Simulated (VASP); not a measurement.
# Ni (Fm-3m) in VASP: single point with PBE

Aim: the single point of Ni with PBE.

Program: VASP 6.6.1. These are calculated values, not measurements. Logs are shortened: lines on timing, memory, paths and dates and some standing lists are left out, and cuts for length are marked.

### Step 1. The cell of the first run

The structure is cubic, space group Fm-3m (No. 225). Conventional cell: a = 3.536 Å, b = 3.536 Å, c = 3.536 Å, α = 90.00°, β = 90.00°, γ = 90.00°. Ni (site symmetry m-3m) has 12 Ni at 2.50 Å within 3.3 Å.

### Step 2. Single point, PBE

Contents of INCAR:

```
SYSTEM = Ni
ALGO     = Normal         ! electronic algorithm
EDIFF    = 1E-7           ! SCF threshold, eV
ENCUT    = 520            ! plane-wave cutoff, eV
GGA      = PE             ! functional
ISIF     = 2              ! what is computed and relaxed
ISMEAR   = -1             ! smearing method
ISYM     = 0            
LASPH    = .True.         ! aspherical terms in the spheres
LCHARG   = .True.         ! write CHGCAR
LELF     = .True.         ! ELF
LREAL    = .False.        ! projectors in reciprocal space
LVHAR    = .True.       
LWAVE    = .False.        ! write WAVECAR
NBANDS   = 17             ! bands
NELM     = 60             ! most SCF steps
PREC     = Accurate       ! precision mode
SIGMA    = 0.05           ! smearing width, eV
```

Contents of KPOINTS:

```
k-points
0
Gamma
  13 8 11
  0 0 0
```

Contents of POSCAR:

```
Ni
1.0
    0.0000000000     -1.7678000000     -1.7678000000
   -3.5356000000     -1.7678000000     -1.7678000000
    0.0000000000      1.7678000000     -1.7678000000
Ni
2
Direct
    0.0000000000      0.0000000000      0.0000000000
    0.0000000000      0.5000000000      0.5000000000
```

Potentials or basis: VASP PAW PBE potentials, release 64 (Ni).

Command:

```bash
$ cat potpaw_PBE.64/Ni/POTCAR > POTCAR
$ mpirun -np 1 vasp_std > vasp.out
```

OUTCAR:

```text
SYSTEM = Ni
   EDIFF = 1E-7
   ENCUT = 520
   GGA = PE
   ISIF = 2
   ISMEAR = -1
   ISYM = 0
   LASPH = .True.
   LREAL = .False.
   NELM = 60
   PREC = Accurate

 ion  position               nearest neighbor table
   1  0.000  0.000  0.000-   2 2.50   2 2.50   2 2.50   2 2.50   2 2.50   2 2.50   2 2.50   2 2.50

   2  0.000  0.500  0.500-   1 2.50   1 2.50   1 2.50   1 2.50   1 2.50   1 2.50   1 2.50   1 2.50

IMPORTANT INFORMATION: All symmetrisations will be switched off!
NOSYMM: (Re-)initialisation of all symmetry stuff for point group C_1.

----------------------------------------------------------------------------------------

                                     Primitive cell

  volume of cell :      22.0983

  direct lattice vectors                    reciprocal lattice vectors
     0.000000000 -1.767800000 -1.767800000     0.282837425 -0.282837425 -0.282837425
    -3.535600000 -1.767800000 -1.767800000    -0.282837425  0.000000000  0.000000000
     0.000000000  1.767800000 -1.767800000     0.000000000  0.282837425 -0.282837425

  length of vectors
     2.500046736  4.330207967  2.500046736     0.489888790  0.282837425  0.399992522

  position of ions in fractional coordinates (direct lattice)
     0.000000000  0.000000000  0.000000000
     0.000000000  0.500000000  0.500000000

  ion indices of the primitive-cell ions
   primitive index   ion index
                 1           1
                 2           2

----------------------------------------------------------------------------------------

 KPOINTS: k-points

Automatic generation of k-mesh.
 Grid dimensions read from file:
 generate k-points for:   13    8   11

 Generating k-lattice:

  Cartesian coordinates                     Fractional coordinates (reciprocal lattice)
     0.021756725 -0.021756725 -0.021756725     0.076923077  0.000000000  0.000000000
    -0.035354678  0.000000000  0.000000000     0.000000000  0.125000000  0.000000000
     0.000000000  0.025712493 -0.025712493     0.000000000  0.000000000  0.090909091

  Length of vectors
     0.037683753  0.035354678  0.036362957

  Shift w.r.t. Gamma in fractional coordinates (k-lattice)
     0.000000000  0.000000000  0.000000000

 -----------------------------------------------------------------------------
|                                                                             |
|           W    W    AA    RRRRR   N    N  II  N    N   GGGG   !!!           |
|           W    W   A  A   R    R  NN   N  II  NN   N  G    G  !!!           |
|           W    W  A    A  R    R  N N  N  II  N N  N  G       !!!           |
|           W WW W  AAAAAA  RRRRR   N  N N  II  N  N N  G  GGG   !            |
|           WW  WW  A    A  R   R   N   NN  II  N   NN  G    G                |
|           W    W  A    A  R    R  N    N  II  N    N   GGGG   !!!           |
|                                                                             |
|     Your reciprocal lattice and k-lattice belong to different lattice       |
|     classes:                                                                |
|                                                                             |
|        The reciprocal lattice is simple tetragonal,                         |
|        whereas your k-lattice is simple monoclinic.                         |
|                                                                             |
|     Results are often still useful ...                                      |
|                                                                             |
 -----------------------------------------------------------------------------

 WARNING: IBZKPT: internal override: KBLOWUP is changed to .FALSE.
      ... skipping the blow-up phase ...

 Subroutine IBZKPT returns following result:
 ===========================================

 Found    573 irreducible k-points:

 Following reciprocal coordinates:
            Coordinates               Weight
  0.000000  0.000000  0.000000      1.000000
  0.076923  0.000000  0.000000      2.000000
  0.153846  0.000000  0.000000      2.000000
  0.230769  0.000000  0.000000      2.000000
  0.307692  0.000000  0.000000      2.000000
  0.384615  0.000000  0.000000      2.000000
[... 16 lines left out ...]
  0.153846  0.250000  0.000000      2.000000
  0.230769  0.250000  0.000000      2.000000
 [... further k-points ...]
   k-points           NKPTS =    573   k-points in BZ     NKDIM =    573   number of bands    NBANDS=     17
   number of dos      NEDOS =    301   number of ions     NIONS =      2
   total plane-waves  NPLWV =  12800
   dimension x,y,z NGX =    20 NGY =   32 NGZ =   20
   dimension x,y,z NGXF=    40 NGYF=   64 NGZF=   40
   ions per type =               2
   NGX,Y,Z   is equivalent  to a cutoff of  13.30, 12.29, 13.30 a.u.
   NGXF,Y,Z  is equivalent  to a cutoff of  26.60, 24.57, 26.60 a.u.
 SYSTEM =  Ni
   PREC   = accura    normal or accurate (medium, high low for compatibility)
   ISTART =      0    job   : 0-new  1-cont  2-samecut
   ICHARG =      2    charge: 1-file 2-atom 10-const
   ISPIN  =      1    spin polarized calculation?
   LNONCOLLINEAR =      F non collinear calculations
   LSORBIT =      F    spin-orbit coupling
   LASPH  =      T    aspherical Exc in radial PAW
   ENCUT  =  520.0 eV  38.22 Ry    6.18 a.u.   4.65  8.05  4.65*2*pi/ulx,y,z
   NELM   =     60;   NELMIN=  2; NELMDL= -5     # of ELM steps
   EDIFF  = 0.1E-06   stopping-criterion for ELM
   LREAL  =      F    real-space projection
   EDIFFG = 0.1E-05   stopping-criterion for IOM
   NSW    =      0    number of steps for IOM
   IBRION =     -1    ionic relax: 0-MD 1-quasi-New 2-CG
   NFREE  =      0    steps in history (QN), initial steepest desc. (CG)
   ISIF   =      2    stress and relaxation
   ISYM   =      0    0-nonsym 1-usesym 2-fastsym
   POTIM  = 0.5000    time-step for ionic-motion
   TEBEG  =    0.0;   TEEND  =   0.0 temperature during run
   PSTRESS=    0.0 pullay stress
   NELECT =      20.0000    total number of electrons
   NUPDOWN=      -1.0000    fix difference up-down
   EMIN   =  10.00;   EMAX   =-10.00  energy-range for DOS
   EFERMI =   0.00;   METHOD = LEGACY
   ISMEAR =    -1;   SIGMA  =   0.05  broadening in eV -4-tet -1-fermi 0-gaus
   EFERMI_NEDOS =   21; number of points for ismear=-14 and -15
   IALGO  =     38    algorithm
   IMIX   =      4    mixing-type and parameters
     AMIX     =   0.40;   BMIX     =  1.00
     AMIX_MAG =   1.60;   BMIX_MAG =  1.00
  volume/ion in A,a.u.               =      11.05        74.56
  Fermi-wavevector in a.u.,A,eV,Ry     =   1.583550  2.992475 34.118373  2.507630
  Thomas-Fermi vector in A             =   2.683303
   LORBIT       =      0    0 simple, 1 ext, 2 COOP (PROOUT), +10 PAW based schemes
   GGA     = PE    functional components
   LHFCALC =     F    Hartree Fock is set to
   AEXX    =    0.0000 exact exchange contribution
   IVDW    =     0    specifies the selected vdW correction
   LEPSILON=     F    determine dielectric tensor
   LRPA    =     F    only Hartree local field effects (RPA)
 non-spin polarized calculation
  energy-cutoff  :      520.00
  volume of cell :       22.10
 maximum number of plane-waves:       613
   NGX =  9   NGY = 17   NGZ =  9

 number of electron      19.9999987 magnetization

 Free energy of the ion-electron system (eV)
  ---------------------------------------------------
  ext. energy  EPLUGINS =         0.00000000
  ---------------------------------------------------
  free energy    TOTEN  =       -10.84778333 eV

  energy without entropy =      -10.78742688  energy(sigma->0) =      -10.81760511

 E-fermi :   8.9664     XC(G=0): -13.1630

 val. band max:        8.9663792790   @ k =   0.4615  -0.2500   0.3636
 cond. band min:       8.9672475957   @ k =   0.3846   0.0000   0.0000
 fundamental gap:      0.0008683168
 Fermi energy:         8.9663799845

 k-point     1 :       0.0000    0.0000    0.0000
  band No.  band energies     occupation
      1       0.2383      2.00000
      2       4.7923      2.00000
      3       5.3725      2.00000
      4       7.1597      2.00000
      5       7.1629      2.00000
      6       7.1633      2.00000
[... 9 lines left out ...]
     16      28.7808      0.00000
     17      32.1787      0.00000

 k-point     2 :       0.0769    0.0000    0.0000
  band No.  band energies     occupation
      1       0.4669      2.00000
      2       4.8756      2.00000
      3       5.4451      2.00000
      4       7.0994      2.00000
      5       7.2128      2.00000
      6       7.2137      2.00000
[... 9 lines left out ...]
     16      29.5335      0.00000
     17      31.7936      0.00000

 k-point     3 :       0.1538    0.0000    0.0000
  band No.  band energies     occupation
      1       1.1338      2.00000
      2       5.1061      2.00000
      3       5.6436      2.00000
      4       6.9488      2.00000
      5       7.3228      2.00000
      6       7.3230      2.00000
[... 9 lines left out ...]
     16      28.3524      0.00000
     17      30.2095      0.00000

 k-point     4 :       0.2308    0.0000    0.0000
  band No.  band energies     occupation
      1       2.1669      2.00000
      2       5.3529      2.00000
      3       5.9380      2.00000
      4       6.8082      2.00000
      5       7.2278      2.00000
      6       7.3704      2.00000
[... 9 lines left out ...]
     16      26.7289      0.00000
     17      30.6732      0.00000
[... 343 lines left out ...]
      1       0.7720      2.00000
      2       4.8656      2.00000
      3       5.5374      2.00000
      4       7.0064      2.00000
      5       7.2802      2.00000
      6       7.2882      2.00000
[... 9 lines left out ...]
     16      29.6584      0.00000
     17      30.5920      0.00000

 k-point    23 :       0.1538    0.2500    0.0000
  band No.  band energies     occupation
      1       0.9564      2.00000
      2       5.1044      2.00000
      3       5.5927      2.00000
      4       6.9788      2.00000
      5       7.3012      2.00000
      6       7.3068      2.00000
[... 9 lines left out ...]
     16      29.3396      0.00000
     17      30.1400      0.00000

 k-point    24 :       0.2308    0.2500    0.0000
  band No.  band energies     occupation
      1       1.5703      2.00000
      2       5.4185      2.00000
      3       5.7514      2.00000
      4       6.8213      2.00000
      5       7.3764      2.00000
      6       7.4354      2.00000
[... 9 lines left out ...]
     16      28.2014      0.00000
     17      29.3847      0.00000

 [... further k-points ...]
[... 5 lines left out ...]
  --------------------------------------------------------------------------------------
  -------------------------------------------------------------------------------------
  Total       -0.5285692     -0.5141395     -0.5141397     -0.0014205     -0.0151978     -0.0014207
  in kB      -38.3224347    -37.2762481    -37.2762626     -0.1029916     -1.1018771     -0.1030031
  external PRESSURE =     -37.6249818 kB  Pullay stress =       0.0000000 kB

 VOLUME and BASIS-vectors are now :
 -----------------------------------------------------------------------------
  energy-cutoff  :      520.00
  volume of cell :       22.10
      direct lattice vectors                 reciprocal lattice vectors
     0.000000000 -1.767800000 -1.767800000     0.282837425 -0.282837425 -0.282837425
    -3.535600000 -1.767800000 -1.767800000    -0.282837425  0.000000000  0.000000000
     0.000000000  1.767800000 -1.767800000     0.000000000  0.282837425 -0.282837425

 POSITION                                       TOTAL-FORCE (eV/Angst)
 -----------------------------------------------------------------------------------
      0.00000      0.00000      0.00000        -0.000000     -0.000000     -0.000000
     -1.76780      0.00000     -1.76780         0.000000      0.000000      0.000000
 -----------------------------------------------------------------------------------
    total drift:                                0.000000     -0.000000     -0.000000

  FREE ENERGIE OF THE ION-ELECTRON SYSTEM (eV)
  ---------------------------------------------------
  free  energy   TOTEN  =       -10.8477833298 eV

  energy  without entropy=      -10.7874268842  energy(sigma->0) =      -10.81760511
```

It took 6.4 min on 1 thread of AMD EPYC 7R43 (Zen 3), shared host; peak memory 0.24 GiB.

Results:

| Property | Result |
| --- | --- |
| Free energy | -10.8478 eV |
| Pressure | -3.8 GPa |
| Band gap on the k mesh | zero (band 10 reaches 9.13 eV, above the bottom of band 11 at 8.45 eV) |

Caveat: the run has no spin polarisation.
